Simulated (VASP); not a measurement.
Crystal: Hg.

```xyz
3
Lattice="5.0708 0.0000 0.0000 -2.5354 4.3914 0.0000 0.0000 0.0000 3.1084" Properties=species:S:1:pos:R:3 pbc="T T T"
Hg    0.0000    0.0000    0.0000
Hg    0.0000    2.9276    1.5542
Hg    2.5354    1.4638    1.5542
```

| Item | Value |
| --- | --- |
| Program | VASP 6.6.1 |
| Task | relaxation of cell and atoms |
| Functional | RPBE |
| Potentials or basis | VASP PAW PBE potentials, release 64 (Hg) |
| Cutoff | 600 eV |
| k mesh | 7 × 7 × 10 |
| Occupations | fermi-dirac, width 0.1 eV |
| Spin | no spin polarisation |

At the start: pressure 10.5 GPa; volume 23.07 Å³/atom.

Question: How do energy, volume and symmetry change on relaxing?

Answer: Over 17 steps the energy falls by 366.8 meV/atom and the volume is 87.07 Å³/atom (+277.4 %); space group P6/mmm (No. 191, to 0.1 Å) before and after.

Step by step:
```tsv
step	energy change (eV)	largest force (eV/Å)	pressure (GPa)	volume (Å³)
1	0.0000	0.0000	10.48	69.22
2	-0.5867	0.0000	2.84	85.46
3	-0.7086	0.0000	1.71	94.47
4	-0.8737	0.0000	1.11	114.33
5	-1.0441	0.0000	0.16	162.00
6	-1.0526	0.0000	0.06	175.61
7	-1.0556	0.0000	0.04	185.97
8	-1.0633	0.0000	0.09	207.89
9	-1.0933	0.0000	-0.03	256.76
10	-1.0871	0.0000	0.12	238.85
11	-1.0933	0.0000	0.04	251.35
12	-1.0941	0.0000	0.04	251.63
13	-1.0961	0.0000	0.06	252.44
14	-1.0984	0.0000	0.08	253.87
15	-1.0997	0.0000	0.05	256.88
16	-1.1004	0.0000	0.02	259.79
17	-1.1005	0.0000	0.01	261.20
```

Final structure:
```xyz
3
Lattice="7.8831 0.0000 0.0000 -3.9415 6.8270 0.0000 0.0000 0.0000 4.8535" Properties=species:S:1:pos:R:3 pbc="T T T"
Hg    0.0000    0.0000    0.0000
Hg    0.0000    4.5513    2.4267
Hg    3.9415    2.2757    2.4267
```

Caveat: the volume moved by over 15 % at a fixed basis, so the end points are rough; the PAW data sets were made with another functional, which shifts forces and pressure a little.

Time and hardware: the RPBE cell relaxation behind this (3 atoms in its input) needed 12 min (wall time) on one MPI rank of virtual AMD Turin. Command: `mpirun -np 1 vasp_std > vasp.out`. The host was shared with other jobs, which can slow a run.
